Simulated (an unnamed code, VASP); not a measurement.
**One calculation of LiCl, two programs**

INCAR

```
SYSTEM = LiCl
PREC     = Accurate       ! precision mode
ENCUT    = 600            ! plane-wave cutoff, eV
EDIFF    = 1E-7           ! SCF threshold, eV
ISMEAR   = 0              ! smearing method
SIGMA    = 0.1            ! smearing width, eV
LREAL    = .FALSE.        ! projectors in reciprocal space
LASPH    = .TRUE.         ! aspherical terms in the spheres
NELM     = 60             ! most SCF steps
ALGO     = Normal         ! electronic algorithm
ISIF     = 3              ! what is computed and relaxed
LWAVE    = .FALSE.        ! write WAVECAR
LCHARG   = .FALSE.        ! write CHGCAR
GGA      = PE             ! functional
IBRION   = 2              ! ionic algorithm
NSW      = 90             ! ionic steps
EDIFFG   = -0.04          ! ionic threshold
```

File KPOINTS:

```
regular mesh
0
G
  6 6 6
  0 0 0
```

Contents of POSCAR:

```
LiCl
1.0
    0.0000000000      2.4796039400      2.4796039400
    2.4796039400      0.0000000000      2.4796039400
    2.4796039400      2.4796039400      0.0000000000
Li Cl
1 1
Direct
    0.0000000000      0.0000000000      0.0000000000
    0.7500000000      0.7500000000      0.7500000000
```

Input for the unnamed code:

```yaml
crystal:
  lattice:
    - [0.0, 2.47960394, 2.47960394]
    - [2.47960394, 0.0, 2.47960394]
    - [2.47960394, 2.47960394, 0.0]
  atoms:
    - { symbol: Li, position: [0.0, 0.0, 0.0] }
    - { symbol: Cl, position: [0.75, 0.75, 0.75] }
basis:
  ecutwfc: 420
kpoints:
  mp_grid: { grid: [6, 6, 6] }
hamiltonian:
  xc: pbe
scf:
  occupations: { method: gaussian, width: 0.1 }
  lower_state_search: "off"
output:
  forces: true
  stress: true
  eigenvalues: true
relax:
  adjacent_minimum: "off"
  f_tol: 0.04
  max_steps: 70
  cell: { stress_tol: 0.4 }
```

Alike in both runs: task relaxation of cell and atoms; functional PBE; k mesh 6 × 6 × 6; occupations gaussian, width 0.1 eV; no spin polarisation.

```csv
,VASP,unnamed code
version,VASP 6.6.1,unnamed code
potentials or method,"VASP PAW PBE potentials, release 64 (Li_sv, Cl), cutoff 600 eV","scalar-relativistic, plane waves, PAW"
valence electrons in the cell,10,10
```

```csv
,VASP,unnamed code,unnamed code less VASP
"gap on the k mesh at the Fermi level, each at its own relaxed structure (eV)",6.00,5.99,-0.007
relaxed volume (Å³/atom),20.76,20.74,-0.015
relaxed cell length with the largest relative difference (Å),3.887,3.886,-0.0010
```

Noted on VASP's run: the cutoff is short for stress, so the pressure is rough; the volume moved by over 15 %.

Run times:

|  | unnamed code | VASP |
| --- | --- | --- |
| wall time | 3.9 s | not given |
| run on | 1 thread | 1 core |
| processor | Arm Neoverse V1 | AMD EPYC 7R43 (Zen 3) |
| launch command | `dft run input.yaml --threads 1 --pin off --max-ram 2048MiB --backend cpu --events-out ev --progress --plain --runs-dir out` | `mpirun -np 1 vasp_std > vasp.out` |

Each run was timed once on a host shared with other jobs, which can slow it. The unnamed code's time covers its whole relaxation, of 5 steps. The unnamed code was a development build.
